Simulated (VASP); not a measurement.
# CoCN (R3m) in VASP: single point with PBE

Aim: the single point of CoCN with PBE.

Program: VASP 6.6.1. These are calculated values, not measurements. Logs are shortened: lines on timing, memory, paths and dates and some standing lists are left out, and cuts for length are marked.

## Step 1: The cell of the first run

The structure is trigonal, space group R3m (No. 160). Conventional cell: a = 2.804 Å, b = 2.804 Å, c = 10.821 Å, α = 90.00°, β = 90.00°, γ = 120.00°. Within 2.6 Å of Co (site symmetry 3m) lie 3 N at 1.99 Å and 3 C at 2.00 Å. Within 1.7 Å of C (site symmetry 3m) lie 1 N at 1.27 Å. N (site symmetry 3m) has 1 C at 1.27 Å within 1.7 Å.

## Step 2: Single point, PBE

INCAR

```
SYSTEM = CoCN
ALGO     = Normal         ! electronic algorithm
EDIFF    = 1E-6           ! SCF threshold, eV
ENCUT    = 600            ! plane-wave cutoff, eV
GGA      = PE             ! functional
GGA_COMPAT= .FALSE.      
ISIF     = 2              ! what is computed and relaxed
ISMEAR   = 0              ! smearing method
LASPH    = .TRUE.         ! aspherical terms in the spheres
LCHARG   = .TRUE.         ! write CHGCAR
LELF     = .TRUE.         ! ELF
LREAL    = .FALSE.        ! projectors in reciprocal space
LVHAR    = .TRUE.       
LWAVE    = .FALSE.        ! write WAVECAR
NBANDS   = 16             ! bands
NELM     = 120            ! most SCF steps
PREC     = Accurate       ! precision mode
SIGMA    = 0.1            ! smearing width, eV
```

KPOINTS

```
k-points
0
G
  6 6 6
  0 0 0
```

POSCAR

```
CoCN
1.0
    1.4019882300      0.8094382820      3.6070378002
   -1.4019882300      0.8094382820      3.6070378002
    0.0000000000     -1.6188765640      3.6070378002
Co C N
1 1 1
Direct
    0.9974950000      0.9974950000      0.9974950000
    0.5551223300      0.5551223300      0.5551223300
    0.4381660000      0.4381660000      0.4381660000
```

Potentials or basis: VASP PAW PBE potentials, release 64 (Co, C, N).

Command:

```
$ cat potpaw_PBE.64/Co/POTCAR potpaw_PBE.64/C/POTCAR potpaw_PBE.64/N/POTCAR > POTCAR
$ mpirun -np 1 vasp_std > vasp.out
```

OUTCAR:

```text
SYSTEM = CoCN
   EDIFF = 1E-6
   ENCUT = 600
   GGA = PE
   ISIF = 2
   ISMEAR = 0
   LASPH = .TRUE.
   LREAL = .FALSE.
   NELM = 120
   PREC = Accurate

 ion  position               nearest neighbor table
   1  0.997  0.997  0.997-   3 1.99   3 1.99   3 1.99   2 2.00   2 2.00   2 2.00
   2  0.555  0.555  0.555-   3 1.27   1 2.00   1 2.00   1 2.00
   3  0.438  0.438  0.438-   2 1.27   1 1.99   1 1.99   1 1.99

  LATTYP: Found a trigonal (rhomboedric) cell.
 ALAT       =     3.9536670347
 COS(alpha) =     0.7485112584

  Lattice vectors:

 A1 = (   1.4019882300,   0.8094382820,   3.6070378002)
 A2 = (  -1.4019882300,   0.8094382820,   3.6070378002)
 A3 = (   0.0000000000,  -1.6188765640,   3.6070378002)

Analysis of symmetry for initial positions (statically):
=====================================================================
 Subroutine PRICEL returns:
 Original cell was already a primitive cell.

 Routine SETGRP: Setting up the symmetry group for a
 trigonal (rhombohedral) supercell.

 Subroutine GETGRP returns: Found  6 space group operations
 (whereof  6 operations were pure point group operations)
 out of a pool of 12 trial point group operations.

The static configuration has the point symmetry C_3v.

Analysis of symmetry for dynamics (positions and initial velocities):
=====================================================================
 Subroutine PRICEL returns:
 Original cell was already a primitive cell.

 Routine SETGRP: Setting up the symmetry group for a
 trigonal (rhombohedral) supercell.

 Subroutine GETGRP returns: Found  6 space group operations
 (whereof  6 operations were pure point group operations)
 out of a pool of 12 trial point group operations.

The dynamic configuration has the point symmetry C_3v.

 Subroutine INISYM returns: Found  6 space group operations
 (whereof  6 operations are pure point group operations),
 and found     1 'primitive' translations

----------------------------------------------------------------------------------------

                                     Primitive cell

  volume of cell :      24.5601

  direct lattice vectors                    reciprocal lattice vectors
     1.401988230  0.809438282  3.607037800     0.356636375  0.205904107  0.092411932
    -1.401988230  0.809438282  3.607037800    -0.356636375  0.205904107  0.092411932
     0.000000000 -1.618876564  3.607037800     0.000000000 -0.411808214  0.092411932

  length of vectors
     3.953667035  3.953667035  3.953667035     0.422049725  0.422049725  0.422049725

  position of ions in fractional coordinates (direct lattice)
     0.997495000  0.997495000  0.997495000
     0.555122330  0.555122330  0.555122330
     0.438166000  0.438166000  0.438166000

  ion indices of the primitive-cell ions
   primitive index   ion index
                 1           1
                 2           2
                 3           3

----------------------------------------------------------------------------------------

 KPOINTS: k-points

Automatic generation of k-mesh.
 Grid dimensions read from file:
 generate k-points for:    6    6    6

 Generating k-lattice:

  Cartesian coordinates                     Fractional coordinates (reciprocal lattice)
     0.059439396  0.034317351  0.015401989     0.166666667 -0.000000000  0.000000000
    -0.059439396  0.034317351  0.015401989    -0.000000000  0.166666667  0.000000000
     0.000000000 -0.068634702  0.015401989     0.000000000  0.000000000  0.166666667

  Length of vectors
     0.070341621  0.070341621  0.070341621

  Shift w.r.t. Gamma in fractional coordinates (k-lattice)
     0.000000000  0.000000000  0.000000000

 Subroutine IBZKPT returns following result:
 ===========================================

 Found     32 irreducible k-points:

 Following reciprocal coordinates:
            Coordinates               Weight
  0.000000  0.000000  0.000000      1.000000
  0.166667  0.000000 -0.000000      6.000000
  0.333333 -0.000000 -0.000000      6.000000
  0.500000  0.000000 -0.000000      3.000000
  0.166667  0.166667 -0.000000      6.000000
  0.333333  0.166667 -0.000000     12.000000
[... 16 lines left out ...]
  0.500000  0.500000  0.166667      6.000000
 -0.333333  0.500000  0.166667     12.000000
 [... further k-points ...]
   k-points           NKPTS =     32   k-points in BZ     NKDIM =     32   number of bands    NBANDS=     16
   number of dos      NEDOS =    301   number of ions     NIONS =      3
   total plane-waves  NPLWV =  32768
   dimension x,y,z NGX =    32 NGY =   32 NGZ =   32
   dimension x,y,z NGXF=    64 NGYF=   64 NGZF=   64
   ions per type =               1   1   1
   NGX,Y,Z   is equivalent  to a cutoff of  13.46, 13.46, 13.46 a.u.
   NGXF,Y,Z  is equivalent  to a cutoff of  26.91, 26.91, 26.91 a.u.
 SYSTEM =  CoCN
   PREC   = accura    normal or accurate (medium, high low for compatibility)
   ISTART =      0    job   : 0-new  1-cont  2-samecut
   ICHARG =      2    charge: 1-file 2-atom 10-const
   ISPIN  =      1    spin polarized calculation?
   LNONCOLLINEAR =      F non collinear calculations
   LSORBIT =      F    spin-orbit coupling
   LASPH  =      T    aspherical Exc in radial PAW
   ENCUT  =  600.0 eV  44.10 Ry    6.64 a.u.   7.90  7.90  7.90*2*pi/ulx,y,z
   NELM   =    120;   NELMIN=  2; NELMDL= -5     # of ELM steps
   EDIFF  = 0.1E-05   stopping-criterion for ELM
   LREAL  =      F    real-space projection
   EDIFFG = 0.1E-04   stopping-criterion for IOM
   NSW    =      0    number of steps for IOM
   IBRION =     -1    ionic relax: 0-MD 1-quasi-New 2-CG
   NFREE  =      0    steps in history (QN), initial steepest desc. (CG)
   ISIF   =      2    stress and relaxation
   ISYM   =      2    0-nonsym 1-usesym 2-fastsym
   POTIM  = 0.5000    time-step for ionic-motion
   TEBEG  =    0.0;   TEEND  =   0.0 temperature during run
   PSTRESS=    0.0 pullay stress
   NELECT =      18.0000    total number of electrons
   NUPDOWN=      -1.0000    fix difference up-down
   EMIN   =  10.00;   EMAX   =-10.00  energy-range for DOS
   EFERMI =   0.00;   METHOD = LEGACY
   ISMEAR =     0;   SIGMA  =   0.10  broadening in eV -4-tet -1-fermi 0-gaus
   EFERMI_NEDOS =   21; number of points for ismear=-14 and -15
   IALGO  =     38    algorithm
   IMIX   =      4    mixing-type and parameters
     AMIX     =   0.40;   BMIX     =  1.00
     AMIX_MAG =   1.60;   BMIX_MAG =  1.00
  volume/ion in A,a.u.               =       8.19        55.25
  Fermi-wavevector in a.u.,A,eV,Ry     =   1.476009  2.789252 29.641684  2.178602
  Thomas-Fermi vector in A             =   2.590588
   LORBIT       =      0    0 simple, 1 ext, 2 COOP (PROOUT), +10 PAW based schemes
   GGA     = PE    functional components
   LHFCALC =     F    Hartree Fock is set to
   AEXX    =    0.0000 exact exchange contribution
   IVDW    =     0    specifies the selected vdW correction
   LEPSILON=     F    determine dielectric tensor
   LRPA    =     F    only Hartree local field effects (RPA)
 non-spin polarized calculation
 Gauss-broadening in eV      SIGMA  =   0.10
  energy-cutoff  :      600.00
  volume of cell :       24.56
 maximum number of plane-waves:       842
   NGX = 15   NGY = 15   NGZ = 15

 number of electron      18.0000001 magnetization

 Free energy of the ion-electron system (eV)
  ---------------------------------------------------
  ext. energy  EPLUGINS =         0.00000000
  ---------------------------------------------------
  free energy    TOTEN  =       -23.51446575 eV

  energy without entropy =      -23.50620606  energy(sigma->0) =      -23.51033591

 E-fermi :   8.2859     XC(G=0): -12.7365

 val. band max:        8.2846920476   @ k =   0.1667   0.1667  -0.0000
 cond. band min:       8.3137655197   @ k =  -0.3333   0.3333   0.0000
 fundamental gap:      0.0290734722
 Fermi energy:         8.2858832349

 k-point     1 :       0.0000    0.0000    0.0000
  band No.  band energies     occupation
      1     -11.2867      2.00000
      2      -0.9841      2.00000
      3      -0.2431      2.00000
      4       4.8420      2.00000
      5       4.8420      2.00000
      6       6.0428      2.00000
[... 8 lines left out ...]
     15      22.7210      0.00000
     16      27.0771      0.00000

 k-point     2 :       0.1667    0.0000   -0.0000
  band No.  band energies     occupation
      1     -10.9457      2.00000
      2      -1.1336      2.00000
      3       0.1250      2.00000
      4       3.9354      2.00000
      5       4.3521      2.00000
      6       5.3751      2.00000
[... 8 lines left out ...]
     15      22.3172      0.00000
     16      23.4666      0.00000

 k-point     3 :       0.3333   -0.0000   -0.0000
  band No.  band energies     occupation
      1     -10.1610      2.00000
      2      -1.3187      2.00000
      3       0.4110      2.00000
      4       2.2164      2.00000
      5       3.4814      2.00000
      6       5.7005      2.00000
[... 8 lines left out ...]
     15      22.4501      0.00000
     16      23.3829      0.00000

 k-point     4 :       0.5000    0.0000   -0.0000
  band No.  band energies     occupation
      1      -9.6941      2.00000
      2      -1.4025      2.00000
      3      -0.0506      2.00000
      4       2.0760      2.00000
      5       3.1277      2.00000
      6       5.9104      2.00000
[... 8 lines left out ...]
     15      22.4693      0.00000
     16      23.5826      0.00000
[... 324 lines left out ...]
 k-point    22 :      -0.1667    0.3333    0.1667
  band No.  band energies     occupation
      1      -9.7636      2.00000
      2      -0.8970      2.00000
      3       0.3484      2.00000
      4       2.0901      2.00000
      5       2.9331      2.00000
      6       5.4742      2.00000
[... 8 lines left out ...]
     15      22.6059      0.00000
     16      24.0688      0.00000

 k-point    23 :       0.5000    0.5000    0.1667
  band No.  band energies     occupation
      1     -10.0473      2.00000
      2      -2.1929      2.00000
      3       1.3703      2.00000
      4       2.4326      2.00000
      5       3.9144      2.00000
      6       5.2468      2.00000
[... 8 lines left out ...]
     15      22.8190      0.00000
     16      25.1523      0.00000

 k-point    24 :      -0.3333    0.5000    0.1667
  band No.  band energies     occupation
      1      -9.7103      2.00000
      2      -1.3848      2.00000
      3       1.0006      2.00000
      4       2.1459      2.00000
      5       2.8801      2.00000
      6       5.0348      2.00000
[... 8 lines left out ...]
     15      22.7141      0.00000
     16      24.3296      0.00000

 [... further k-points ...]
[... 5 lines left out ...]
  --------------------------------------------------------------------------------------
  -------------------------------------------------------------------------------------
  Total       -0.1444392     -0.1444392     -0.0839109      0.0000000      0.0000000      0.0000000
  in kB       -9.4224908     -9.4224908     -5.4739261      0.0000000      0.0000000      0.0000000
  external PRESSURE =      -8.1063026 kB  Pullay stress =       0.0000000 kB

 VOLUME and BASIS-vectors are now :
 -----------------------------------------------------------------------------
  energy-cutoff  :      600.00
  volume of cell :       24.56
      direct lattice vectors                 reciprocal lattice vectors
     1.401988230  0.809438282  3.607037800     0.356636375  0.205904107  0.092411932
    -1.401988230  0.809438282  3.607037800    -0.356636375  0.205904107  0.092411932
     0.000000000 -1.618876564  3.607037800     0.000000000 -0.411808214  0.092411932

 POSITION                                       TOTAL-FORCE (eV/Angst)
 -----------------------------------------------------------------------------------
      0.00000      0.00000     10.79401         0.000000     -0.000000      0.010022
      0.00000      0.00000      6.00704         0.000000      0.000000      0.132649
      0.00000      0.00000      4.74144         0.000000      0.000000     -0.142670
 -----------------------------------------------------------------------------------
    total drift:                                0.000000      0.000000     -0.000139

  FREE ENERGIE OF THE ION-ELECTRON SYSTEM (eV)
  ---------------------------------------------------
  free  energy   TOTEN  =       -23.5144657490 eV

  energy  without entropy=      -23.5062060636  energy(sigma->0) =      -23.51033591
```

Wall time 24 s (1 thread of Intel Xeon 6975P-C, shared host); peak memory 0.18 GiB.

Results:

| Quantity | Value |
| --- | --- |
| Free energy | -23.5145 eV |
| Pressure | -0.8 GPa |
| Largest force | 0.143 eV/Å |
| Band gap on the k mesh | zero (band 9 reaches 9.04 eV, above the bottom of band 10 at 6.85 eV) |

Forces in eV/Å, atoms in the order of the input:
```
Co   0.000  0.000  0.010
C    0.000  0.000  0.133
N    0.000  0.000 -0.143
```

Levels at points of the mesh, in eV from the Fermi level:
```
           k point  band 7  band 8  band 9  band 10  band 11  band 12
(0.00, 0.00, 0.00)   -2.24   -1.48   -1.43    -1.43     6.42     6.42
(0.50, 0.00, 0.00)   -0.76   -0.52    0.07     0.67     1.71     2.62
(0.50, 0.50, 0.00)   -2.53   -1.69   -0.75     0.41     3.24     6.19
(0.50, 0.50, 0.50)   -1.46   -1.46    0.76     0.76     4.63     4.63
```

Caveat: the k points lie up to 0.44 Å⁻¹ apart; the run has no spin polarisation. With open d or f shells a metallic result of PBE can be an artefact of self-interaction; +U or a hybrid may open a gap.
